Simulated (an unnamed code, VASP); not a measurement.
**Two plane-wave programs on Ir2Rh3**

File INCAR:

```
SYSTEM = Ir2Rh3
PREC = Accurate
ENCUT = 520
EDIFF = 1E-6
ISMEAR = 0
SIGMA = 0.1
LREAL = .FALSE.
LASPH = .TRUE.
NELM = 60
ALGO = Fast
ISIF = 2
LWAVE = .FALSE.
LCHARG = .FALSE.
GGA = PS
NBANDS = 74
```

Contents of KPOINTS:

```
regular mesh
0
G
  18 18 2
  0 0 0
```

POSCAR

```
Ir2Rh3
1.0
    2.7352136217      0.0000000000      0.0000000000
   -1.3676068109      2.3687644812      0.0000000000
    0.0000000000      0.0000000000     22.0276908000
Ir Rh
4 6
Direct
    0.3333333333      0.6666666667      0.6497330000
    0.3333333333      0.6666666667      0.8502670000
    0.6666666667      0.3333333333      0.1497330000
    0.6666666667      0.3333333333      0.3502670000
    0.3333333333      0.6666666667      0.0503750000
    0.3333333333      0.6666666667      0.2500000000
    0.3333333333      0.6666666667      0.4496250000
    0.6666666667      0.3333333333      0.5503750000
    0.6666666667      0.3333333333      0.7500000000
    0.6666666667      0.3333333333      0.9496250000
```

Input for the unnamed code:

```yaml
crystal:
  lattice:
    - [2.7352136217, 0.0, 0.0]
    - [-1.3676068109, 2.3687644812, 0.0]
    - [0.0, 0.0, 22.0276908]
  atoms:
    - { symbol: Ir, position: [0.3333333333, 0.6666666667, 0.649733] }
    - { symbol: Ir, position: [0.3333333333, 0.6666666667, 0.850267] }
    - { symbol: Ir, position: [0.6666666667, 0.3333333333, 0.149733] }
    - { symbol: Ir, position: [0.6666666667, 0.3333333333, 0.350267] }
    - { symbol: Rh, position: [0.3333333333, 0.6666666667, 0.050375] }
    - { symbol: Rh, position: [0.3333333333, 0.6666666667, 0.25] }
    - { symbol: Rh, position: [0.3333333333, 0.6666666667, 0.449625] }
    - { symbol: Rh, position: [0.6666666667, 0.3333333333, 0.550375] }
    - { symbol: Rh, position: [0.6666666667, 0.3333333333, 0.75] }
    - { symbol: Rh, position: [0.6666666667, 0.3333333333, 0.949625] }
basis:
  ecutwfc: 420
kpoints:
  mp_grid: { grid: [18, 18, 2] }
  band_path:
    path:
      - [[0.0, 0.0, 0.0], [0.5, 0.0, 0.0], [0.33333333, 0.33333333, 0.0], [0.0, 0.0, 0.0], [0.0, 0.0, 0.5], [0.5, 0.0, 0.5], [0.33333333, 0.33333333, 0.5], [0.0, 0.0, 0.5]]
      - [[0.5, 0.0, 0.5], [0.5, 0.0, 0.0]]
      - [[0.33333333, 0.33333333, 0.5], [0.33333333, 0.33333333, 0.0]]
    npoints: 14
hamiltonian:
  xc: pbesol
scf:
  occupations: { method: gaussian, width: 0.1 }
  n_extra_bands: 25
output:
  forces: true
  stress: true
  eigenvalues: true
  populations: true
  dos: { projected: true, de: 0.02, nscf_kmesh: { grid: [22, 22, 3] } }
  bader: true
  write_density: true
  write_potential: true
  elf: true
  volumetric_format: npy
```

Alike in both runs: task single point; functional PBEsol; k mesh 18 × 18 × 2; occupations gaussian, width 0.1 eV; no spin polarisation.

|  | VASP | unnamed code |
| --- | --- | --- |
| version | VASP 6.6.1 | unnamed code |
| potentials or method | VASP PAW PBE potentials, release 64 (Ir, Rh_pv) | scalar-relativistic, plane waves, PAW |
| plane-wave cutoff (eV) | 520 | 420 |
| valence electrons in the cell | 126 | 170 |

|  | VASP | unnamed code | unnamed code less VASP |
| --- | --- | --- | --- |
| gap on the k mesh at the Fermi level (eV) | none | none | - |
| pressure (GPa) | -10.5 | -10.7 | -0.26 |
| traceless stress, the component that is largest in VASP (GPa) | -0.07 | -0.11 | -0.042 |
| rms of the force components (eV/Å) | 0.002 | 0.016 | +0.0141 |

VASP's potentials were made for PBE, not for PBEsol. Atom by atom the forces differ by 0.015 eV/Å (rms over components). A gap of «none» marks a metal or a gap that the smearing closes. VASP's potentials hold 126 valence electrons a cell and the unnamed code's 170, so a difference there can come from the potentials and not from the codes.

Neither program's run includes spin-orbit coupling.

Cost of the runs:

- unnamed code: 82 s of wall time on 4 threads of an Arm Neoverse V1, started by `dft run input.yaml --threads 4 --pin off --max-ram 8192MiB --backend cpu --events-out ev --progress --plain --runs-dir out`.

Each run was timed once on a shared host, so it is rough. A run may also have computed things that aren't shown. The unnamed code was a development build.
